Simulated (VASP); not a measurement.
Here is a VASP 6.6.1 calculation.

Contents of POSCAR:

```
Pd
1.0
    0.0000000000      1.9449000000      1.9449000000
    1.9449000000      0.0000000000      1.9449000000
    1.9449000000      1.9449000000      0.0000000000
Pd
1
Direct
    0.0000000000      0.0000000000      0.0000000000
```

The input INCAR.step1:

```
SYSTEM = Pd
ALGO = Normal
EDIFF = 1E-5
ENCUT = 550
GGA = PE
GGA_COMPAT = .False.
ISMEAR = 0
LASPH = .True.
LCHARG = .False.
LREAL = .False.
LWAVE = .True.
NBANDS = 11
NELM = 120
PREC = Accurate
SIGMA = 0.15
```

The input INCAR.step2:

```
SYSTEM = Pd
ALGO = Normal
EDIFF = 1E-6
ENCUT = 550
GGA_COMPAT = .False.
ISIF = 2
ISMEAR = 0
ISTART = 1
LASPH = .True.
LCHARG = .False.
LMIXTAU = .True.
LREAL = .False.
LWAVE = .False.
METAGGA = R2SCAN
NBANDS = 11
NELM = 120
PREC = Accurate
SIGMA = 0.15
```

File KPOINTS:

```
k-points
0
Gamma
  24 24 24
  0 0 0
```

Potentials or basis: VASP PAW PBE potentials, release 64 (Pd).

Launch:

```sh
$ cat potpaw_PBE.64/Pd/POTCAR > POTCAR
$ cp INCAR.step1 INCAR
$ mpirun -np 1 vasp_std > vasp.out
$ cp INCAR.step2 INCAR
$ mpirun -np 1 vasp_std > vasp.out
```

**Question.** What does it give for the band gap on the k mesh?

**Answer.** Zero (bands 5 and 6 overlap by 1.69 eV).

**Question.** What does it give for the pressure?

**Answer.** 3.5 GPa.

Caveat: the cell stands under pressure; the PAW data sets were made with another functional, which shifts forces and pressure a little.

Run time: the r2SCAN single point behind this needed 5.3 min of wall time on one MPI rank of Intel Xeon 8481C. The host was shared with other jobs, which can slow a run.
